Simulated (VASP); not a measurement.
# SiGe3 (P1) in VASP: relaxation of cell and atoms with PBE

Aim: the relaxation of cell and atoms of SiGe3 with PBE.

All numbers are computed with VASP 6.6.1; they aren't measurements. Logs are shortened: lines on timing, memory, paths and dates and some standing lists are left out, and cuts for length are marked.

## (1) The cell of the first run

The typed cell holds 8 atoms: a = 4.089 Å, b = 3.992 Å, c = 11.334 Å, α = 91.74°, β = 89.89°, γ = 89.81°.

## (2) Relaxation of cell and atoms, PBE

Input file INCAR:

```
ALGO = Normal ; EDIFF = 1E-6
EDIFFG = -0.025 ; ENCUT = 600
GGA = PE ; IBRION = 2
ISIF = 3 ; ISMEAR = 0
KPAR = 4 ; LASPH = True
LCHARG = False ; LREAL = False
LWAVE = False ; NELM = 100
NSW = 80 ; PREC = Accurate
SIGMA = 0.2
```

Input file KPOINTS:

```
k-points
0
Gamma
  6 6 2
```

Input file POSCAR:

```
SiGe3
1.0
    4.0886517687      0.0065699453      0.0040958433
    0.0065699453      3.9917048170     -0.0608706382
    0.0115951337     -0.1723218242     11.3322944904
Si Ge
2 6
Direct
    0.4934788911      0.4819649196      0.2457998182
    0.5078901573      0.4347829660      0.7518526326
    0.0344996299      0.0547923639      0.4977569052
   -0.0790469171      0.0001521755      0.0079094719
    0.4748347003     -0.0374943971      0.3783573677
    0.5391676973     -0.0348296245      0.8761588847
   -0.0148283048      0.5261095062      0.1209170461
    0.0440041459      0.5745220904      0.6212478735
```

Potentials or basis: VASP PAW PBE potentials, release 64 (Si, Ge_d).

On the command line:

```sh
$ cat potpaw_PBE.64/Si/POTCAR potpaw_PBE.64/Ge_d/POTCAR > POTCAR
$ mpirun -np 4 vasp_std > vasp.out
```

OUTCAR:

```text
EDIFF = 1E-6
   EDIFFG = -0.025
   ENCUT = 600
   GGA = PE
   IBRION = 2
   ISIF = 3
   ISMEAR = 0
   LASPH = True
   LREAL = False
   NELM = 100
   NSW = 80
   PREC = Accurate

 ion  position               nearest neighbor table
   1  0.493  0.482  0.246-   5 2.40   7 2.47   7 2.53   5 2.60
   2  0.508  0.435  0.752-   6 2.38   8 2.48   6 2.51   8 2.71
   3  0.034  0.055  0.498-   5 2.27   8 2.41   8 2.47   5 2.68
   4  0.921  0.000  0.008-   6 2.16   7 2.33   7 2.44
   5  0.475  0.963  0.378-   3 2.27   1 2.40   1 2.60   3 2.68
   6  0.539  0.965  0.876-   4 2.16   2 2.38   2 2.51
   7  0.985  0.526  0.121-   4 2.33   4 2.44   1 2.47   1 2.53
   8  0.044  0.575  0.621-   3 2.41   3 2.47   2 2.48   2 2.71

  LATTYP: Found a triclinic cell.
 ALAT       =     3.9921743129
 B/A-ratio  =     2.9810739516
 C/A-ratio  =     1.0241684802
 COS(alpha) =     0.0029908098
 COS(beta)  =     0.0032371102
 COS(gamma) =     0.3064543271

  Lattice vectors:

 A1 = (   0.0065699453,   3.9917048170,  -0.0608706382)
 A2 = (   0.0181650790,   3.8193829928,  11.2714238522)
 A3 = (   4.0886517687,   0.0065699453,   0.0040958433)

Analysis of symmetry for initial positions (statically):
=====================================================================
 Subroutine PRICEL returns:
 Original cell was already a primitive cell.

 Routine SETGRP: Setting up the symmetry group for a
 triclinic supercell.

 Subroutine GETGRP returns: Found  1 space group operations
 (whereof  1 operations were pure point group operations)
 out of a pool of  2 trial point group operations.

The static configuration has the point symmetry C_1 .

Analysis of symmetry for dynamics (positions and initial velocities):
=====================================================================
 Subroutine PRICEL returns:
 Original cell was already a primitive cell.

 Routine SETGRP: Setting up the symmetry group for a
 triclinic supercell.

 Subroutine GETGRP returns: Found  1 space group operations
 (whereof  1 operations were pure point group operations)
 out of a pool of  2 trial point group operations.

The dynamic configuration has the point symmetry C_1 .

 Subroutine INISYM returns: Found  1 space group operations
 (whereof  1 operations are pure point group operations),
 and found     1 'primitive' translations

----------------------------------------------------------------------------------------

                                     Primitive cell

  volume of cell :     184.9073

  direct lattice vectors                    reciprocal lattice vectors
     4.088651769  0.006569945  0.004095843     0.244580311 -0.000406465 -0.000256434
     0.006569945  3.991704817 -0.060870638    -0.000406465  0.250578307  0.003810775
     0.011595134 -0.172321824 11.332294490    -0.000090582  0.001346111  0.088263945

  length of vectors
     4.088659099  3.992174313 11.333610531     0.244580783  0.250607612  0.088274255

  position of ions in fractional coordinates (direct lattice)
     0.493478891  0.481964920  0.245799818
     0.507890157  0.434782966  0.751852633
     0.034499630  0.054792364  0.497756905
     0.920953083  0.000152175  0.007909472
     0.474834700  0.962505603  0.378357368
     0.539167697  0.965170376  0.876158885
     0.985171695  0.526109506  0.120917046
     0.044004146  0.574522090  0.621247874

  ion indices of the primitive-cell ions
   primitive index   ion index
                 1           1
                 2           2
                 3           3
                 4           4
                 5           5
                 6           6
                 7           7
                 8           8

----------------------------------------------------------------------------------------

 KPOINTS: k-points

Automatic generation of k-mesh.
 Grid dimensions read from file:
 generate k-points for:    6    6    2

 Generating k-lattice:

  Cartesian coordinates                     Fractional coordinates (reciprocal lattice)
     0.040763385 -0.000067744 -0.000042739     0.166666667  0.000000000  0.000000000
    -0.000067744  0.041763051  0.000635129     0.000000000  0.166666667  0.000000000
    -0.000045291  0.000673056  0.044131972    -0.000000000  0.000000000  0.500000000

  Length of vectors
     0.040763464  0.041767935  0.044137128

  Shift w.r.t. Gamma in fractional coordinates (k-lattice)
     0.000000000  0.000000000  0.000000000

 Subroutine IBZKPT returns following result:
 ===========================================

 Found     40 irreducible k-points:

 Following reciprocal coordinates:
            Coordinates               Weight
  0.000000  0.000000  0.000000      1.000000
  0.166667  0.000000 -0.000000      2.000000
  0.333333 -0.000000 -0.000000      2.000000
  0.500000 -0.000000 -0.000000      1.000000
 -0.000000  0.166667  0.000000      2.000000
  0.166667  0.166667 -0.000000      2.000000
[... 16 lines left out ...]
  0.333333  0.000000  0.500000      2.000000
  0.500000  0.000000  0.500000      1.000000
 [... further k-points ...]
   k-points           NKPTS =     40   k-points in BZ     NKDIM =     40   number of bands    NBANDS=     55
   number of dos      NEDOS =    301   number of ions     NIONS =      8
   total plane-waves  NPLWV = 110592
   dimension x,y,z NGX =    36 NGY =   32 NGZ =   96
   dimension x,y,z NGXF=    72 NGYF=   64 NGZF=  192
   ions per type =               2   6
   NGX,Y,Z   is equivalent  to a cutoff of  14.64, 13.33, 14.08 a.u.
   NGXF,Y,Z  is equivalent  to a cutoff of  29.28, 26.65, 28.16 a.u.
 SYSTEM =  unknown system
   PREC   = accura    normal or accurate (medium, high low for compatibility)
   ISTART =      0    job   : 0-new  1-cont  2-samecut
   ICHARG =      2    charge: 1-file 2-atom 10-const
   ISPIN  =      1    spin polarized calculation?
   LNONCOLLINEAR =      F non collinear calculations
   LSORBIT =      F    spin-orbit coupling
   LASPH  =      T    aspherical Exc in radial PAW
   ENCUT  =  600.0 eV  44.10 Ry    6.64 a.u.   8.17  7.97 22.64*2*pi/ulx,y,z
   NELM   =    100;   NELMIN=  2; NELMDL= -5     # of ELM steps
   EDIFF  = 0.1E-05   stopping-criterion for ELM
   LREAL  =      F    real-space projection
   EDIFFG = -.3E-01   stopping-criterion for IOM
   NSW    =     80    number of steps for IOM
   IBRION =      2    ionic relax: 0-MD 1-quasi-New 2-CG
   NFREE  =      1    steps in history (QN), initial steepest desc. (CG)
   ISIF   =      3    stress and relaxation
   ISYM   =      2    0-nonsym 1-usesym 2-fastsym
   POTIM  = 0.5000    time-step for ionic-motion
   TEBEG  =    0.0;   TEEND  =   0.0 temperature during run
   PSTRESS=    0.0 pullay stress
   NELECT =      92.0000    total number of electrons
   NUPDOWN=      -1.0000    fix difference up-down
   EMIN   =  10.00;   EMAX   =-10.00  energy-range for DOS
   EFERMI =   0.00;   METHOD = LEGACY
   ISMEAR =     0;   SIGMA  =   0.20  broadening in eV -4-tet -1-fermi 0-gaus
   EFERMI_NEDOS =   21; number of points for ismear=-14 and -15
   IALGO  =     38    algorithm
   IMIX   =      4    mixing-type and parameters
     AMIX     =   0.40;   BMIX     =  1.00
     AMIX_MAG =   1.60;   BMIX_MAG =  1.00
  volume/ion in A,a.u.               =      23.11       155.98
  Fermi-wavevector in a.u.,A,eV,Ry     =   1.297237  2.451423 22.896218  1.682825
  Thomas-Fermi vector in A             =   2.428643
   LORBIT       =      0    0 simple, 1 ext, 2 COOP (PROOUT), +10 PAW based schemes
   GGA     = PE    functional components
   LHFCALC =     F    Hartree Fock is set to
   AEXX    =    0.0000 exact exchange contribution
   IVDW    =     0    specifies the selected vdW correction
   LEPSILON=     F    determine dielectric tensor
   LRPA    =     F    only Hartree local field effects (RPA)
 conjugate gradient relaxation of ions
 non-spin polarized calculation
 Gauss-broadening in eV      SIGMA  =   0.20
  energy-cutoff  :      600.00
  volume of cell :      184.91
 maximum number of plane-waves:      6216
 NGX is ok and might be reduce to    36

--------------------------------------- Ionic step        1  -------------------------------------------

 number of electron      92.0000024 magnetization

 Free energy of the ion-electron system (eV)
  ---------------------------------------------------
  ext. energy  EPLUGINS =         0.00000000
  ---------------------------------------------------
  free energy    TOTEN  =       -35.87014192 eV

  energy without entropy =      -35.85771570  energy(sigma->0) =      -35.86392881

------------------------ aborting loop because EDIFF is reached ----------------------------------------

  FORCE on cell =-STRESS in cart. coord.  units (eV):
  Direction    XX          YY          ZZ          XY          YZ          ZX
  --------------------------------------------------------------------------------------
  -------------------------------------------------------------------------------------
  Total        0.8381072      2.0953349      3.8988577     -0.9347684      1.0602504      1.8828470
  in kB        7.2619978     18.1555736     33.7826647     -8.0995433      9.1868152     16.3144171
  external PRESSURE =      19.7334120 kB  Pullay stress =       0.0000000 kB
[... 71 lines left out ...]
--------------------------------------- Ionic step        3  -------------------------------------------

 number of electron      91.9999969 magnetization

 E-fermi :   4.4244     XC(G=0):  -9.4253

 val. band max:        4.2797330969   @ k =   0.0000   0.0000   0.0000
 cond. band min:       4.5416707661   @ k =  -0.0000   0.1667   0.0000
 fundamental gap:      0.2619376691
 Fermi energy:         4.4244095638

 k-point     1 :       0.0000    0.0000    0.0000
  band No.  band energies     occupation
      1     -20.3678      2.00000
      2     -20.3053      2.00000
      3     -20.2906      2.00000
      4     -20.2751      2.00000
      5     -20.2633      2.00000
      6     -20.2581      2.00000
[... 1418 lines left out ...]
  FREE ENERGIE OF THE ION-ELECTRON SYSTEM (eV)
  ---------------------------------------------------
  free  energy   TOTEN  =       -37.1795690993 eV

  energy  without entropy=      -37.1729195527  energy(sigma->0) =      -37.17624433

[... ionic steps 4 to 23 ...]

--------------------------------------- Ionic step       24  -------------------------------------------

 number of electron      91.9999952 magnetization

------------------------ aborting loop because EDIFF is reached ----------------------------------------
[... 79 lines left out ...]
--------------------------------------- Ionic step       26  -------------------------------------------

 number of electron      91.9999952 magnetization

 Free energy of the ion-electron system (eV)
  ---------------------------------------------------
  ext. energy  EPLUGINS =         0.00000000
  ---------------------------------------------------
  free energy    TOTEN  =       -37.78082162 eV

  energy without entropy =      -37.77361164  energy(sigma->0) =      -37.77721663

 E-fermi :   4.9292     XC(G=0):  -9.6373

 val. band max:        4.8160194940   @ k =   0.0000   0.0000   0.0000
 cond. band min:       4.9891132534   @ k =   0.5000  -0.0000  -0.0000
 fundamental gap:      0.1730937594
 Fermi energy:         4.9292227369

 k-point     1 :       0.0000    0.0000    0.0000
  band No.  band energies     occupation
      1     -19.8315      2.00000
      2     -19.8295      2.00000
      3     -19.8291      2.00000
      4     -19.8289      2.00000
      5     -19.7849      2.00000
      6     -19.7833      2.00000
[... 1418 lines left out ...]
  FREE ENERGIE OF THE ION-ELECTRON SYSTEM (eV)
  ---------------------------------------------------
  free  energy   TOTEN  =       -37.7808216152 eV

  energy  without entropy=      -37.7736116352  energy(sigma->0) =      -37.77721663

 reached required accuracy - stopping structural energy minimisation
```

Wall time 47 min (4 MPI ranks of Oxide Virtual Turin-like, shared host); peak memory 0.57 GiB.

Results:

```yaml
Free_energy: -37.7808 eV
Relaxed_volume: 22.84 Å³/atom
Relaxed_cell: a = 4.017 Å, b = 4.018 Å, c = 11.321 Å, α = 90.02°, β = 89.99°, γ = 90.01°
Space_group_after_relaxing_to_0.1_Å: P-4m2 (No. 115)
Energy_gained_by_relaxing: 238.8 meV/atom
Ionic_steps: 26
Pressure_after_relaxing: 0.1 GPa
Largest_force_after_relaxing: 0.022 eV/Å
Band_gap_on_the_k_mesh: 0.17 eV (least direct gap 0.43 eV)
```

Forces on the atoms (eV/Å):
```
Si   0.004  0.006 -0.003
Si  -0.003  0.003 -0.016
Ge  -0.003 -0.007 -0.001
Ge   0.012  0.016  0.006
Ge  -0.006 -0.004 -0.010
Ge   0.000  0.000  0.011
Ge   0.009  0.003  0.019
Ge  -0.012 -0.017 -0.006
```

Step by step:
```tsv
step	energy change (eV)	largest force (eV/Å)	pressure (GPa)	volume (Å³)
1	0.0000	4.4434	1.97	184.91
2	-1.3094	1.9347	-2.66	192.58
3	-1.3094	1.9319	-2.54	192.54
4	-1.6737	0.5993	-0.55	183.72
5	-1.6738	0.6173	-0.56	183.81
6	-1.7617	0.3601	0.50	180.82
7	-1.7698	0.3736	0.92	179.68
8	-1.8089	0.3285	-0.02	182.19
9	-1.8158	0.3348	-0.46	183.62
10	-1.8484	0.2601	-0.25	183.17
11	-1.8751	0.3433	0.11	182.40
12	-1.8996	0.1791	0.07	182.56
13	-1.9010	0.2270	0.08	182.61
14	-1.9068	0.1826	-0.14	183.14
15	-1.9069	0.1755	-0.12	183.06
16	-1.9098	0.0623	0.05	182.60
17	-1.9098	0.0638	0.12	182.56
18	-1.9104	0.0425	-0.04	183.05
19	-1.9104	0.0395	0.02	182.97
20	-1.9104	0.0402	-0.12	183.01
21	-1.9104	0.0403	0.03	182.98
22	-1.9104	0.0398	-0.11	183.00
23	-1.9105	0.0327	0.06	182.42
24	-1.9107	0.0251	0.10	182.71
25	-1.9107	0.0267	-0.10	182.74
26	-1.9107	0.0216	0.13	182.71
```

Final structure:
```yaml
crystal:
  lattice:
    - [4.01668, -0.00016, 0.00094]
    - [-0.00035, 4.01816, -0.00105]
    - [-0.00064, -0.00131, 11.32083]
  atoms:
    - { symbol: Si, position: [0.49883, 0.49949, 0.24998] }
    - { symbol: Si, position: [0.50128, 0.50002, 0.75015] }
    - { symbol: Ge, position: [0.00121, 0.00248, 0.50016] }
    - { symbol: Ge, position: [0.99852, 0.99767, 0.99981] }
    - { symbol: Ge, position: [0.50105, 0.00000, 0.37183] }
    - { symbol: Ge, position: [0.49894, 0.99975, 0.87158] }
    - { symbol: Ge, position: [0.99856, 0.49791, 0.12803] }
    - { symbol: Ge, position: [0.00162, 0.50267, 0.62846] }
```

Levels at points of the mesh, in eV from the valence-band top:
| k point | band 44 | band 45 | band 46 | band 47 | band 48 | band 49 |
| --- | --- | --- | --- | --- | --- | --- |
| (0.00, 0.00, 0.00) | -0.04 | -0.01 | 0.00 | 0.43 | 0.73 | 0.84 |
| (0.50, 0.00, 0.00) | -1.27 | -1.26 | -1.14 | 0.17 | 0.61 | 1.86 |
| (0.00, 0.50, 0.00) | -1.27 | -1.26 | -1.14 | 0.18 | 0.61 | 1.87 |
| (0.50, 0.50, 0.00) | -2.89 | -2.89 | -2.81 | 0.55 | 0.74 | 0.75 |
| (0.00, 0.00, 0.50) | -0.82 | -0.82 | -0.81 | 0.57 | 0.58 | 1.53 |
| (0.50, 0.00, 0.50) | -1.56 | -1.20 | -1.20 | 1.51 | 1.51 | 1.53 |
| (0.00, 0.50, 0.50) | -1.55 | -1.21 | -1.20 | 1.51 | 1.52 | 1.54 |
| (0.50, 0.50, 0.50) | -3.35 | -3.34 | -3.34 | 1.81 | 1.82 | 1.91 |

A k mesh can miss the band edges.
